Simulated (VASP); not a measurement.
# NaF (Fm-3m) in VASP: a series of runs

NaF is run at these levels: PBE-based screened hybrid with 30 % exact exchange, PBE0; tasks: single point.

All numbers are computed with VASP 6.6.1; they aren't measurements. Logs are shortened: lines on timing, memory, paths and dates and some standing lists are left out, and cuts for length are marked.

## Step 1: The cell of the first run

It takes space group Fm-3m (No. 225, cubic). Conventional cell: a = 4.647 Å, b = 4.647 Å, c = 4.647 Å, α = 90.00°, β = 90.00°, γ = 90.00°. Within 3.1 Å of Na (site symmetry m-3m) lie 6 F at 2.32 Å. F (site symmetry m-3m) has 6 Na at 2.32 Å within 3.1 Å.

## Step 2: Single point, PBE-based screened hybrid with 30 % exact exchange

POSCAR reads:

```
NaF
1.0
    0.0000000000      2.3233012604      2.3233012604
    2.3233012604      0.0000000000      2.3233012604
    2.3233012604      2.3233012604      0.0000000000
Na F
1 1
Direct
    0.0000000000      0.0000000000      0.0000000000
    0.5000000000      0.5000000000      0.5000000000
```

INCAR.step1 reads:

```
ALGO = Normal
EDIFF = 1E-5
ENCUT = 520
GGA = PE
GGA_COMPAT = F
ISIF = 2
ISMEAR = 0
LASPH = T
LCHARG = F
LREAL = F
LWAVE = T
NBANDS = 14
NELM = 120
PREC = Accurate
SIGMA = 0.05
```

INCAR.step2 reads:

```
AEXX = 0.3
ALGO = Normal
EDIFF = 1E-6
ENCUT = 520
GGA = PE
GGA_COMPAT = F
HFSCREEN = 0.20787
ISIF = 2
ISMEAR = 0
ISTART = 1
LASPH = T
LCHARG = F
LHFCALC = T
LREAL = F
LWAVE = F
NBANDS = 14
NELM = 120
PREC = Accurate
PRECFOCK = Normal
SIGMA = 0.05
```

KPOINTS reads:

```
k-points
0
Gamma
  6 6 6
```

Potentials or basis: VASP PAW PBE potentials, release 64 (Na_pv, F).

On the command line:

```bash
$ cat potpaw_PBE.64/Na_pv/POTCAR potpaw_PBE.64/F/POTCAR > POTCAR
$ cp INCAR.step1 INCAR
$ mpirun -np 1 vasp_std > vasp.out
$ cp INCAR.step2 INCAR
$ mpirun -np 1 vasp_std > vasp.out
```

OUTCAR:

```text
AEXX = 0.3
   EDIFF = 1E-6
   ENCUT = 520
   GGA = PE
   HFSCREEN = 0.20787
   ISIF = 2
   ISMEAR = 0
   ISTART = 1
   LASPH = T
   LHFCALC = T
   LREAL = F
   NELM = 120
   PREC = Accurate
   PRECFOCK = Normal

 ion  position               nearest neighbor table
   1  0.000  0.000  0.000-   2 2.32   2 2.32   2 2.32   2 2.32   2 2.32   2 2.32
   2  0.500  0.500  0.500-   1 2.32   1 2.32   1 2.32   1 2.32   1 2.32   1 2.32

  LATTYP: Found a face centered cubic cell.
 ALAT       =     4.6466025208

  Lattice vectors:

 A1 = (   0.0000000000,   2.3233012604,   2.3233012604)
 A2 = (   2.3233012604,   0.0000000000,   2.3233012604)
 A3 = (   2.3233012604,   2.3233012604,   0.0000000000)

Analysis of symmetry for initial positions (statically):
=====================================================================
 Subroutine PRICEL returns:
 Original cell was already a primitive cell.

 Routine SETGRP: Setting up the symmetry group for a
 face centered cubic supercell.

 Subroutine GETGRP returns: Found 48 space group operations
 (whereof 48 operations were pure point group operations)
 out of a pool of 48 trial point group operations.

The static configuration has the point symmetry O_h .

Analysis of symmetry for dynamics (positions and initial velocities):
=====================================================================
 Subroutine PRICEL returns:
 Original cell was already a primitive cell.

 Routine SETGRP: Setting up the symmetry group for a
 face centered cubic supercell.

 Subroutine GETGRP returns: Found 48 space group operations
 (whereof 48 operations were pure point group operations)
 out of a pool of 48 trial point group operations.

The dynamic configuration has the point symmetry O_h .

 Subroutine INISYM returns: Found 48 space group operations
 (whereof 48 operations are pure point group operations),
 and found     1 'primitive' translations

----------------------------------------------------------------------------------------

                                     Primitive cell

  volume of cell :      25.0811

  direct lattice vectors                    reciprocal lattice vectors
     0.000000000  2.323301260  2.323301260    -0.215211005  0.215211005  0.215211005
     2.323301260  0.000000000  2.323301260     0.215211005 -0.215211005  0.215211005
     2.323301260  2.323301260  0.000000000     0.215211005  0.215211005 -0.215211005

  length of vectors
[... 90 lines left out ...]
   IALGO  =     38    algorithm
   IMIX   =      1    mixing-type and parameters
     AMIX     =   0.40;   BMIX     =  1.00
     AMIX_MAG =   1.60;   BMIX_MAG =  1.00
  volume/ion in A,a.u.               =      12.54        84.63
  Fermi-wavevector in a.u.,A,eV,Ry     =   1.347934  2.547226 24.720782  1.816926
  Thomas-Fermi vector in A             =   2.475644
   LORBIT       =      0    0 simple, 1 ext, 2 COOP (PROOUT), +10 PAW based schemes
   GGA     = PE    functional components
   LHFCALC =     T    Hartree Fock is set to
   PRECFOCK=normal    Normal, Fast or Accurate (Low or Medium for compatibility)
   ENCUT4O =  -1.0   cutoff for four orbital integrals eV
   NKREDX  =     1    reduce k-point grid by
   NKREDY  =     1    reduce k-point grid by
   NKREDZ  =     1    reduce k-point grid by
   AEXX    =    0.3000 exact exchange contribution
   HFSCREEN=    0.2079 screening length (either q_TF or 0.3 A-1)
   HFSCREENC=   0.2079 screening length for correlation (either q_TF or 0.3 A-1)
   ENCUTFOCK=  -1.0 apply spherical cutoff to Coloumb kernel
   IVDW    =     0    specifies the selected vdW correction
   LEPSILON=     F    determine dielectric tensor
   LRPA    =     F    only Hartree local field effects (RPA)
 non-spin polarized calculation
 Gauss-broadening in eV      SIGMA  =   0.05
  energy-cutoff  :      520.00
  volume of cell :       25.08
 maximum number of plane-waves:       692
  NGX = 20; NGY = 20; NGZ = 20

 number of electron      13.9999982 magnetization

 Free energy of the ion-electron system (eV)
  ---------------------------------------------------
  ext. energy  EPLUGINS =         0.00000000
  ---------------------------------------------------
  free energy    TOTEN  =       -10.67161497 eV

  energy without entropy =      -10.67161497  energy(sigma->0) =      -10.67161497

 E-fermi :  -3.8513     XC(G=0):  -7.1512

 val. band max:       -4.1390740086   @ k =   0.0000   0.0000   0.0000
 cond. band min:       4.7003653286   @ k =   0.0000   0.0000   0.0000
 fundamental gap:      8.8394393372
 Fermi energy:        -3.8512571772

 k-point     1 :       0.0000    0.0000    0.0000
  band No.  band energies     occupation
      1     -25.1641      2.00000
      2     -24.8195      2.00000
      3     -24.8195      2.00000
      4     -24.8195      2.00000
      5      -4.1391      2.00000
      6      -4.1391      2.00000
      7      -4.1391      2.00000
      8       4.7004      0.00000
      9      17.6284      0.00000
     10      17.6284      0.00000
     11      17.6284      0.00000
     12      20.1750      0.00000
     13      22.8968      0.00000
     14      22.8968      0.00000
[... 241 lines left out ...]
      1     -25.2841      2.00000
      2     -24.9262      2.00000
      3     -24.8872      2.00000
      4     -24.4684      2.00000
      5      -5.2535      2.00000
      6      -4.8130      2.00000
      7      -4.6893      2.00000
      8      11.7633      0.00000
      9      11.7679      0.00000
     10      13.2484      0.00000
     11      16.5023      0.00000
     12      20.2899      0.00000
     13      24.8976      0.00000
     14      25.0490      0.00000

------------------------ aborting loop because EDIFF is reached ----------------------------------------

  FORCE on cell =-STRESS in cart. coord.  units (eV):
  Direction    XX          YY          ZZ          XY          YZ          ZX
  --------------------------------------------------------------------------------------
  -------------------------------------------------------------------------------------
  Total       -0.0795726     -0.0795726     -0.0795726      0.0000000      0.0000000      0.0000000
  in kB       -5.0830884     -5.0830884     -5.0830884      0.0000000      0.0000000      0.0000000
  external PRESSURE =      -5.0830884 kB  Pullay stress =       0.0000000 kB

 VOLUME and BASIS-vectors are now :
 -----------------------------------------------------------------------------
  energy-cutoff  :      520.00
  volume of cell :       25.08
      direct lattice vectors                 reciprocal lattice vectors
     0.000000000  2.323301260  2.323301260    -0.215211005  0.215211005  0.215211005
     2.323301260  0.000000000  2.323301260     0.215211005 -0.215211005  0.215211005
     2.323301260  2.323301260  0.000000000     0.215211005  0.215211005 -0.215211005

 POSITION                                       TOTAL-FORCE (eV/Angst)
 -----------------------------------------------------------------------------------
      0.00000      0.00000      0.00000         0.000000     -0.000000      0.000000
      2.32330      2.32330      2.32330        -0.000000      0.000000     -0.000000
 -----------------------------------------------------------------------------------
    total drift:                               -0.000001     -0.000001     -0.000001

  FREE ENERGIE OF THE ION-ELECTRON SYSTEM (eV)
  ---------------------------------------------------
  free  energy   TOTEN  =       -10.6716149735 eV

  energy  without entropy=      -10.6716149735  energy(sigma->0) =      -10.67161497
```

OSZICAR.step1:

```text
N       E                     dE             d eps       ncg     rms          rms(c)
DAV:   1     0.108631121762E+03    0.10863E+03   -0.78506E+03   460   0.121E+03
DAV:   2    -0.374962829907E+01   -0.11238E+03   -0.10222E+03   490   0.338E+02
DAV:   3    -0.941502437450E+01   -0.56654E+01   -0.56502E+01   556   0.704E+01
DAV:   4    -0.946055480483E+01   -0.45530E-01   -0.45529E-01   496   0.672E+00
DAV:   5    -0.946100912903E+01   -0.45432E-03   -0.45432E-03   556   0.680E-01    0.542E+00
DAV:   6    -0.857093585270E+01    0.89007E+00   -0.31022E+00   548   0.147E+01    0.182E+00
DAV:   7    -0.856198171297E+01    0.89541E-02   -0.40344E-02   448   0.210E+00    0.106E+00
DAV:   8    -0.856356928310E+01   -0.15876E-02   -0.29526E-02   490   0.332E+00    0.165E-01
DAV:   9    -0.856432942674E+01   -0.76014E-03   -0.58517E-03   586   0.752E-01    0.154E-01
DAV:  10    -0.856407026453E+01    0.25916E-03   -0.12849E-03   502   0.439E-01    0.246E-02
DAV:  11    -0.856406582288E+01    0.44417E-05   -0.49816E-05   478   0.794E-02
   1 F= -.85640658E+01 E0= -.85640658E+01  d E =-.422248E-22
```

Run time: 25 min. Hardware: 1 thread of AMD EPYC 9755, shared host; peak memory 0.2 GiB.

What came out:

| Quantity | Value |
| --- | --- |
| Free energy | -10.6716 eV |
| Pressure | -0.5 GPa |
| Band gap on the k mesh | 8.84 eV |

Caveat: the PAW data sets were made with another functional, which shifts forces and pressure a little.

## Step 3: Single point, PBE0

POSCAR is that of step 2.

INCAR.step1 reads:

```
SYSTEM = NaF
PREC = Accurate ; ENCUT = 520
EDIFF = 1E-5 ; ISMEAR = 0
SIGMA = 0.05 ; LREAL = .FALSE.
LASPH = .TRUE. ; NELM = 120
ALGO = Normal ; ISIF = 2
LWAVE = .TRUE. ; NBANDS = 14
GGA = PE ; GGA_COMPAT = .FALSE.
```

INCAR.step2 reads:

```
SYSTEM = NaF
PREC = Accurate ; ENCUT = 520
EDIFF = 1E-6 ; ISMEAR = 0
SIGMA = 0.05 ; LREAL = .FALSE.
LASPH = .TRUE. ; NELM = 120
ALGO = Normal ; ISIF = 2
LWAVE = .FALSE. ; LCHARG = .TRUE.
GGA = PE ; LHFCALC = .TRUE.
AEXX = 0.25 ; PRECFOCK = Normal
LELF = .TRUE. ; LVHAR = .TRUE.
NBANDS = 14 ; ISTART = 1
GGA_COMPAT = .FALSE.
```

KPOINTS reads:

```
Automatic mesh
0
G
  6 6 6
  0 0 0
```

Potentials or basis: VASP PAW PBE potentials, release 64 (Na_pv, F).

On the command line:

```bash
$ cat potpaw_PBE.64/Na_pv/POTCAR potpaw_PBE.64/F/POTCAR > POTCAR
$ cp INCAR.step1 INCAR
$ mpirun -np 1 vasp_std > vasp.out
$ cp INCAR.step2 INCAR
$ mpirun -np 1 vasp_std > vasp.out
```

Wall time 16 min (1 thread of AMD EPYC 9755, shared host); peak memory 0.11 GiB.

Results (log left out):

```yaml
Free_energy: -10.8409 eV
Pressure: -0.2 GPa
Band_gap_on_the_k_mesh: 9.18 eV
```

Levels at points of the mesh, in eV from the valence-band top:
| k point | band 4 | band 5 | band 6 | band 7 | band 8 | band 9 | band 10 | band 11 |
| --- | --- | --- | --- | --- | --- | --- | --- | --- |
| (0.00, 0.00, 0.00) | -20.40 | 0.00 | 0.00 | 0.00 | 9.18 | 22.08 | 22.08 | 22.08 |
| (0.50, 0.00, 0.00) | -19.66 | -1.62 | -0.27 | -0.27 | 13.72 | 15.55 | 23.25 | 23.25 |
| (0.50, 0.50, 0.00) | -20.45 | -1.32 | -0.43 | -0.43 | 16.22 | 16.22 | 16.69 | 23.06 |

Caveat: the PAW data sets were made with another functional, which shifts forces and pressure a little.
